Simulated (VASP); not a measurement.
**BiPt: single point with LDA**

BiPt:

```
Bi Pt
1.0
     4.31500    0.00000    0.00000
    -2.15750    3.73690    0.00000
     0.00000    0.00000    5.49000
Bi Pt
2 2
Cartesian
  0.0402 2.5628 1.3786
  2.1426 1.1009 4.0611
  2.1868 3.6672 0.1262
  2.0755 3.7002 2.5995
```

```yaml
Program: VASP 6.6.1
Task: single point
Functional: LDA
Potentials_or_basis: VASP PAW LDA potentials, release 64 (Bi_d, Pt)
Cutoff: 520 eV
k_mesh: 4 × 4 × 3
Occupations: fermi-dirac, width 0.1 eV
Spin: no spin polarisation
Dipole_correction: no
Further_INCAR_settings: ALGO = Normal; EDIFF = 1e-06; NBANDS = 33
```

```json
{"Pressure": "4.6 GPa", "Largest force": "3.706 eV/Å", "Band gap on the k mesh": "zero (band 25 reaches 10.74 eV, above the bottom of band 26 at 7.80 eV)"}
```

Forces on the atoms (eV/Å):
```
Bi  -0.834 -1.181 -0.308
Bi  -0.058  0.506  0.330
Pt   0.175  0.338 -3.642
Pt   0.717  0.337  3.620
```

Stress tensor (GPa, compression positive):
```
 6.21  1.33 -0.14
 1.33  0.23  0.67
-0.14  0.67  7.28
```

Levels at points of the mesh, in eV from the Fermi level:
```csv
k point,band 22,band 23,band 24,band 25,band 26,band 27,band 28,band 29
"(0.00, 0.00, 0.00)",-1.64,-0.14,0.65,0.96,1.80,2.35,2.93,3.20
"(0.50, 0.00, 0.00)",-2.59,-2.40,-1.70,-1.61,-1.56,2.28,3.81,4.30
"(0.00, 0.50, 0.00)",-2.50,-2.25,-1.75,-1.50,-1.42,1.93,3.96,4.27
"(0.50, 0.50, 0.00)",-2.55,-2.35,-1.70,-1.58,-1.51,2.18,3.75,4.24
```

It took 22 s on 1 thread of Intel(R) Xeon(R) 6975P-C (Granite Rapids), with other jobs on the host, peak memory 0.2 GiB.

Caveat: the k points lie up to 0.42 Å⁻¹ apart; spin-orbit coupling is left out, which moves the levels of the heavy elements; forces of over 1 eV/Å act on the atoms, so gaps and moduli don't describe the material at rest.
